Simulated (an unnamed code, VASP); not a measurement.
One calculation of MgO, two programs

File POSCAR:

```
MgO
1.0
    3.2882172281      0.0000000000      0.0000000000
   -1.6441086140      2.8476796527      0.0000000000
    0.0000000000      0.0000000000      5.0343662748
Mg O
2 2
Direct
    0.3333333333      0.6666666667     -0.0098385227
    0.6666666667      0.3333333333      0.4901614773
    0.3333333333      0.6666666667      0.3848385227
    0.6666666667      0.3333333333      0.8848385227
```

The input INCAR.step1:

```
SYSTEM = MgO
PREC = Accurate
ENCUT = 520
EDIFF = 1E-5
ISMEAR = 0
SIGMA = 0.01
LREAL = .FALSE.
LASPH = .TRUE.
NELM = 80
ALGO = Normal
ISIF = 2
LWAVE = .TRUE.
LCHARG = .FALSE.
GGA = PE
NBANDS = 16
```

INCAR.step2

```
SYSTEM = MgO
PREC = Accurate
ENCUT = 520
EDIFF = 1E-7
ISMEAR = 0
SIGMA = 0.01
LREAL = .FALSE.
LASPH = .TRUE.
NELM = 80
ALGO = Normal
ISIF = 2
LWAVE = .FALSE.
LCHARG = .FALSE.
GGA = PE
LHFCALC = .TRUE.
HFSCREEN = 0.2079
PRECFOCK = Normal
ISTART = 1
NBANDS = 16
```

KPOINTS

```
Automatic mesh
0
G
  6 6 4
  0 0 0
```

Input for the unnamed code:

```yaml
crystal:
  lattice:
    - [3.2882172281, 0.0, 0.0]
    - [-1.644108614, 2.8476796527, 0.0]
    - [0.0, 0.0, 5.0343662748]
  atoms:
    - { symbol: Mg, position: [0.3333333333, 0.6666666667, -0.0098385227] }
    - { symbol: Mg, position: [0.6666666667, 0.3333333333, 0.4901614773] }
    - { symbol: O, position: [0.3333333333, 0.6666666667, 0.3848385227] }
    - { symbol: O, position: [0.6666666667, 0.3333333333, 0.8848385227] }
kpoints:
  mp_grid: { grid: [6, 6, 4] }
  band_path:
    path:
      - [0.0, 0.0, 0.0]
      - [0.5, 0.0, 0.0]
      - [0.3333333333, 0.3333333333, 0.0]
      - [0.0, 0.0, 0.5]
      - [0.5, 0.0, 0.5]
      - [0.3333333333, 0.3333333333, 0.5]
    npoints: 1
hamiltonian:
  xc: hse06
scf:
  occupations: { method: fixed }
  n_extra_bands: 5
output:
  forces: true
  stress: true
  eigenvalues: true
```

Alike in both runs: task single point; functional HSE06; k mesh 6 × 6 × 4; no spin polarisation.

|  | VASP | unnamed code |
| --- | --- | --- |
| version | VASP 6.6.1 | unnamed code |
| potentials or method | VASP PAW PBE potentials, release 64 (Mg, O) | plane waves, PAW |
| plane-wave cutoff (eV) | 520 | 420 |
| occupations | gaussian, width 0.01 eV | fixed |
| valence electrons in the cell | 16 | 32 |

|  | VASP | unnamed code | unnamed code less VASP |
| --- | --- | --- | --- |
| gap on the k mesh at the Fermi level (eV) | 5.13 | 5.16 | +0.028 |
| pressure (GPa) | -0.1 | 0.0 | +0.08 |
| traceless stress, the component that is largest in VASP (GPa) | 0.11 | 0.09 | -0.020 |

VASP's potentials hold 16 valence electrons a cell and the unnamed code's 32, so a difference there can come from the potentials and not from the codes. The unnamed code's warnings: stress exchange threshold loose, stress scf threshold loose.

Run times:

|  | unnamed code | VASP |
| --- | --- | --- |
| wall time | 24 s | not given |
| run on | 2 threads | 1 core |
| processor | AMD EPYC 7R13 (Zen 3) | Intel Xeon 6975P-C (Granite Rapids) |
| GPUs | 1 NVIDIA H100 GPU | none |
| launch command | not recorded | `mpirun -np 1 vasp_std > vasp.out` |

Each run was timed once on a host shared with other jobs, which can slow it. A time includes anything else that the run computed. The unnamed code was a development build.
